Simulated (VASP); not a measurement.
# C (Fd-3m) in VASP: single point with LDA

Aim: the single point of C with LDA.

Everything below comes from runs of VASP 6.6.1. Logs are shortened: lines on timing, memory, paths and dates and some standing lists are left out, and cuts for length are marked.

## Step 1: The cell of the first run

It takes space group Fd-3m (No. 227, cubic). Conventional cell: a = 3.532 Å, b = 3.532 Å, c = 3.532 Å, α = 90.00°, β = 90.00°, γ = 90.00°. Within 2.0 Å of C (site symmetry -43m) lie 4 C at 1.53 Å.

## Step 2: Single point, LDA

INCAR reads:

```
PREC = Accurate
ENCUT = 1300
EDIFF = 1E-6
ISMEAR = 0
SIGMA = 0.1
LREAL = False
LASPH = True
NELM = 120
ALGO = Normal
ISIF = 2
LWAVE = False
LCHARG = False
NBANDS = 11
GGA_COMPAT = False
```

KPOINTS reads:

```
Automatic mesh
0
Gamma
  10 10 10
```

POSCAR reads:

```
C
1.0
    0.0000000000      1.7657957124      1.7657957124
    1.7657957124      0.0000000000      1.7657957124
    1.7657957124      1.7657957124      0.0000000000
C
2
Direct
    0.0000000000      0.0000000000      0.0000000000
    0.2500000000      0.2500000000      0.2500000000
```

Potentials or basis: VASP PAW LDA potentials, release 64 (C_h).

The run is started by

```
> cat potpaw_LDA.64/C_h/POTCAR > POTCAR
> mpirun -np 1 vasp_std > vasp.out
```

OUTCAR:

```text
PREC = Accurate
   ENCUT = 1300
   EDIFF = 1E-6
   ISMEAR = 0
   LREAL = False
   LASPH = True
   NELM = 120
   ISIF = 2

 ion  position               nearest neighbor table
   1  0.000  0.000  0.000-
   2  0.250  0.250  0.250-

  LATTYP: Found a face centered cubic cell.
 ALAT       =     3.5315914248

  Lattice vectors:

 A1 = (   0.0000000000,   1.7657957124,   1.7657957124)
 A2 = (   1.7657957124,   0.0000000000,   1.7657957124)
 A3 = (   1.7657957124,   1.7657957124,   0.0000000000)

Analysis of symmetry for initial positions (statically):
=====================================================================
 Subroutine PRICEL returns:
 Original cell was already a primitive cell.

 Routine SETGRP: Setting up the symmetry group for a
 face centered cubic supercell.

 Subroutine GETGRP returns: Found 48 space group operations
 (whereof 24 operations were pure point group operations)
 out of a pool of 48 trial point group operations.

The static configuration has the point symmetry T_d .
 The point group associated with its full space group is O_h .

Analysis of symmetry for dynamics (positions and initial velocities):
=====================================================================
 Subroutine PRICEL returns:
 Original cell was already a primitive cell.

 Routine SETGRP: Setting up the symmetry group for a
 face centered cubic supercell.

 Subroutine GETGRP returns: Found 48 space group operations
 (whereof 24 operations were pure point group operations)
 out of a pool of 48 trial point group operations.

The dynamic configuration has the point symmetry T_d .
 The point group associated with its full space group is O_h .

 Subroutine INISYM returns: Found 48 space group operations
 (whereof 24 operations are pure point group operations),
 and found     1 'primitive' translations

----------------------------------------------------------------------------------------

                                     Primitive cell

  volume of cell :      11.0116

  direct lattice vectors                    reciprocal lattice vectors
     0.000000000  1.765795712  1.765795712    -0.283158463  0.283158463  0.283158463
     1.765795712  0.000000000  1.765795712     0.283158463 -0.283158463  0.283158463
     1.765795712  1.765795712  0.000000000     0.283158463  0.283158463 -0.283158463

  length of vectors
     2.497212245  2.497212245  2.497212245     0.490444845  0.490444845  0.490444845

  position of ions in fractional coordinates (direct lattice)
     0.000000000  0.000000000  0.000000000
     0.250000000  0.250000000  0.250000000

  ion indices of the primitive-cell ions
   primitive index   ion index
                 1           1
                 2           2

----------------------------------------------------------------------------------------

 KPOINTS: Automatic mesh

Automatic generation of k-mesh.
 Grid dimensions read from file:
 generate k-points for:   10   10   10

 Generating k-lattice:

  Cartesian coordinates                     Fractional coordinates (reciprocal lattice)
    -0.028315846  0.028315846  0.028315846     0.100000000  0.000000000  0.000000000
     0.028315846 -0.028315846  0.028315846     0.000000000  0.100000000  0.000000000
     0.028315846  0.028315846 -0.028315846     0.000000000  0.000000000  0.100000000

  Length of vectors
     0.049044484  0.049044484  0.049044484

  Shift w.r.t. Gamma in fractional coordinates (k-lattice)
     0.000000000  0.000000000  0.000000000

 Subroutine IBZKPT returns following result:
 ===========================================

 Found     47 irreducible k-points:

 Following reciprocal coordinates:
            Coordinates               Weight
  0.000000  0.000000  0.000000      1.000000
  0.100000  0.000000  0.000000      8.000000
  0.200000  0.000000  0.000000      8.000000
  0.300000  0.000000  0.000000      8.000000
  0.400000  0.000000  0.000000      8.000000
  0.500000  0.000000  0.000000      4.000000
[... 16 lines left out ...]
  0.300000  0.300000  0.000000      6.000000
  0.400000  0.300000  0.000000     24.000000
 [... further k-points ...]
   k-points           NKPTS =     47   k-points in BZ     NKDIM =     47   number of bands    NBANDS=     11
   number of dos      NEDOS =    301   number of ions     NIONS =      2
   total plane-waves  NPLWV =  27000
   dimension x,y,z NGX =    30 NGY =   30 NGZ =   30
   dimension x,y,z NGXF=    60 NGYF=   60 NGZF=   60
   ions per type =               2
   NGX,Y,Z   is equivalent  to a cutoff of  19.97, 19.97, 19.97 a.u.
   NGXF,Y,Z  is equivalent  to a cutoff of  39.94, 39.94, 39.94 a.u.
 SYSTEM =  unknown system
   PREC   = accura    normal or accurate (medium, high low for compatibility)
   ISTART =      0    job   : 0-new  1-cont  2-samecut
   ICHARG =      2    charge: 1-file 2-atom 10-const
   ISPIN  =      1    spin polarized calculation?
   LNONCOLLINEAR =      F non collinear calculations
   LSORBIT =      F    spin-orbit coupling
   LASPH  =      T    aspherical Exc in radial PAW
   ENCUT  = 1300.0 eV  95.55 Ry    9.77 a.u.   7.34  7.34  7.34*2*pi/ulx,y,z
   NELM   =    120;   NELMIN=  2; NELMDL= -5     # of ELM steps
   EDIFF  = 0.1E-05   stopping-criterion for ELM
   LREAL  =      F    real-space projection
   EDIFFG = 0.1E-04   stopping-criterion for IOM
   NSW    =      0    number of steps for IOM
   IBRION =     -1    ionic relax: 0-MD 1-quasi-New 2-CG
   NFREE  =      0    steps in history (QN), initial steepest desc. (CG)
   ISIF   =      2    stress and relaxation
   ISYM   =      2    0-nonsym 1-usesym 2-fastsym
   POTIM  = 0.5000    time-step for ionic-motion
   TEBEG  =    0.0;   TEEND  =   0.0 temperature during run
   PSTRESS=    0.0 pullay stress
   NELECT =       8.0000    total number of electrons
   NUPDOWN=      -1.0000    fix difference up-down
   EMIN   =  10.00;   EMAX   =-10.00  energy-range for DOS
   EFERMI =   0.00;   METHOD = LEGACY
   ISMEAR =     0;   SIGMA  =   0.10  broadening in eV -4-tet -1-fermi 0-gaus
   EFERMI_NEDOS =   21; number of points for ismear=-14 and -15
   IALGO  =     38    algorithm
   IMIX   =      4    mixing-type and parameters
     AMIX     =   0.40;   BMIX     =  1.00
     AMIX_MAG =   1.60;   BMIX_MAG =  1.00
  volume/ion in A,a.u.               =       5.51        37.16
  Fermi-wavevector in a.u.,A,eV,Ry     =   1.471706  2.781121 29.469108  2.165918
  Thomas-Fermi vector in A             =   2.586809
   LORBIT       =      0    0 simple, 1 ext, 2 COOP (PROOUT), +10 PAW based schemes
   GGA     = CA    functional components
   LHFCALC =     F    Hartree Fock is set to
   AEXX    =    0.0000 exact exchange contribution
   IVDW    =     0    specifies the selected vdW correction
   LEPSILON=     F    determine dielectric tensor
   LRPA    =     F    only Hartree local field effects (RPA)
 non-spin polarized calculation
 Gauss-broadening in eV      SIGMA  =   0.10
  energy-cutoff  :     1300.00
  volume of cell :       11.01
 maximum number of plane-waves:      1211
 NGX is ok and might be reduce to    30

 number of electron       8.0000000 magnetization

 Free energy of the ion-electron system (eV)
  ---------------------------------------------------
  ext. energy  EPLUGINS =         0.00000000
  ---------------------------------------------------
  free energy    TOTEN  =       -20.26740448 eV

  energy without entropy =      -20.26740448  energy(sigma->0) =      -20.26740448

 E-fermi :  11.9211     XC(G=0): -13.7978

 val. band max:       11.3396872689   @ k =   0.0000   0.0000   0.0000
 cond. band min:      15.5455628810   @ k =   0.4000   0.4000   0.0000
 fundamental gap:      4.2058756121
 Fermi energy:        11.9211408158

 k-point     1 :       0.0000    0.0000    0.0000
  band No.  band energies     occupation
      1     -10.3800      2.00000
      2      11.3397      2.00000
      3      11.3397      2.00000
      4      11.3397      2.00000
      5      16.9666      0.00000
      6      16.9666      0.00000
      7      16.9666      0.00000
      8      25.5731      0.00000
      9      30.7396      0.00000
     10      38.2937      0.00000
     11      38.2937      0.00000

 k-point     2 :       0.1000    0.0000    0.0000
  band No.  band energies     occupation
      1     -10.0980      2.00000
      2       9.6429      2.00000
      3      10.8795      2.00000
      4      10.8795      2.00000
      5      17.5689      0.00000
      6      17.5689      0.00000
      7      17.9652      0.00000
      8      25.7283      0.00000
      9      31.1725      0.00000
     10      35.5594      0.00000
     11      35.5594      0.00000

 k-point     3 :       0.2000    0.0000    0.0000
  band No.  band energies     occupation
      1      -9.2565      2.00000
      2       6.3977      2.00000
      3       9.9808      2.00000
      4       9.9808      2.00000
      5      18.7215      0.00000
      6      18.7215      0.00000
      7      19.3161      0.00000
      8      26.1494      0.00000
      9      31.9223      0.00000
     10      34.0025      0.00000
     11      34.0025      0.00000

 k-point     4 :       0.3000    0.0000    0.0000
  band No.  band energies     occupation
      1      -7.8729      2.00000
      2       2.9475      2.00000
      3       9.1728      2.00000
      4       9.1728      2.00000
      5      19.5445      0.00000
      6      19.5445      0.00000
      7      20.1778      0.00000
      8      26.6458      0.00000
      9      32.2990      0.00000
     10      34.2767      0.00000
     11      34.2767      0.00000
[... 239 lines left out ...]
 k-point    22 :      -0.2000    0.2000    0.0000
  band No.  band energies     occupation
      1      -7.4163      2.00000
      2       4.3302      2.00000
      3       5.1821      2.00000
      4       9.3066      2.00000
      5      19.9247      0.00000
      6      20.0857      0.00000
      7      22.0155      0.00000
      8      25.4000      0.00000
      9      31.4844      0.00000
     10      32.3441      0.00000
     11      35.5947      0.00000

 k-point    23 :       0.3000    0.3000    0.0000
  band No.  band energies     occupation
      1      -7.0439      2.00000
      2       5.3272      2.00000
      3       6.3139      2.00000
      4       6.3139      2.00000
      5      15.6232      0.00000
      6      20.0706      0.00000
      7      24.6300      0.00000
      8      24.6300      0.00000
      9      32.6830      0.00000
     10      34.2515      0.00000
     11      42.5875      0.00000

 k-point    24 :       0.4000    0.3000    0.0000
  band No.  band energies     occupation
      1      -5.6959      2.00000
      2       3.3109      2.00000
      3       5.1992      2.00000
      4       5.8318      2.00000
      5      16.1815      0.00000
      6      19.3898      0.00000
      7      25.6308      0.00000
      8      25.7377      0.00000
      9      33.4896      0.00000
     10      34.3279      0.00000
     11      42.4754      0.00000

 [... further k-points ...]
[... 5 lines left out ...]
  --------------------------------------------------------------------------------------
  -------------------------------------------------------------------------------------
  Total        0.0670852      0.0670852      0.0670852      0.0000000     -0.0000000      0.0000000
  in kB        9.7608100      9.7608100      9.7608100      0.0000000     -0.0000000      0.0000000
  external PRESSURE =       9.7608100 kB  Pullay stress =       0.0000000 kB

 VOLUME and BASIS-vectors are now :
 -----------------------------------------------------------------------------
  energy-cutoff  :     1300.00
  volume of cell :       11.01
      direct lattice vectors                 reciprocal lattice vectors
     0.000000000  1.765795712  1.765795712    -0.283158463  0.283158463  0.283158463
     1.765795712  0.000000000  1.765795712     0.283158463 -0.283158463  0.283158463
     1.765795712  1.765795712  0.000000000     0.283158463  0.283158463 -0.283158463

 POSITION                                       TOTAL-FORCE (eV/Angst)
 -----------------------------------------------------------------------------------
      0.00000      0.00000      0.00000        -0.000000      0.000000     -0.000000
      0.88290      0.88290      0.88290         0.000000     -0.000000      0.000000
 -----------------------------------------------------------------------------------
    total drift:                                0.000000     -0.000000      0.000000

  FREE ENERGIE OF THE ION-ELECTRON SYSTEM (eV)
  ---------------------------------------------------
  free  energy   TOTEN  =       -20.2674044838 eV

  energy  without entropy=      -20.2674044838  energy(sigma->0) =      -20.26740448
```

Wall time 18 s (1 thread of Intel Xeon Platinum 8375C at 2.90GHz (Ice Lake), shared host); peak memory 0.14 GiB.

What came out:

```
Free energy            : -20.2674 eV
Pressure               : 1.0 GPa
Band gap on the k mesh : 4.21 eV (least direct gap 5.63 eV)
```
